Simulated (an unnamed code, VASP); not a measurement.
# Two plane-wave programs on SiB

```
Si B
1.0
     0.00000    2.15590    2.15590
     2.15590    0.00000    2.15590
     2.15590    2.15590    0.00000
Si B
1 1
Cartesian
  2.1559 2.1559 2.1559
  0.0000 0.0000 0.0000
```

Alike in both runs: functional PBE; k mesh 7 × 7 × 7; occupations gaussian, width 0.2 eV; no spin polarisation.

The unnamed code relaxed the structure, and its values are those at the end. VASP's run is a single point on that final structure, the one shown.

|  | VASP | unnamed code |
| --- | --- | --- |
| version | VASP 6.6.1 | unnamed code |
| potentials or method | VASP PAW PBE potentials, release 64 (Si, B) | scalar-relativistic, plane waves, PAW |
| plane-wave cutoff (eV) | 500 | 420 |
| valence electrons in the cell | 7 | 7 |

```csv
,VASP,unnamed code,unnamed code less VASP
gap on the k mesh at the Fermi level (eV),none,none,-
pressure (GPa),0.5,0.5,+0.02
```

A gap of «none» marks a metal or a gap that the smearing closes.

The k mesh is coarse, so the values compare programs but aren't converged.

Run times:

|  | unnamed code | VASP |
| --- | --- | --- |
| wall time | 2 s | not given |
| run on | 1 thread | 1 core |
| processor | Intel Xeon Platinum 8375C (Ice Lake) | Intel Xeon 8259CL |
| launch command | `dft run input.yaml --threads 1 --pin off --max-ram 2560MiB --backend cpu --events-out ev --progress --plain --runs-dir out` | `mpirun -np 1 vasp_std > vasp.out` |

Each run was timed once on a host shared with other jobs, which can slow it. The unnamed code's time covers its whole relaxation, of 4 steps. The unnamed code was a development build. These times show the scale of the cost.
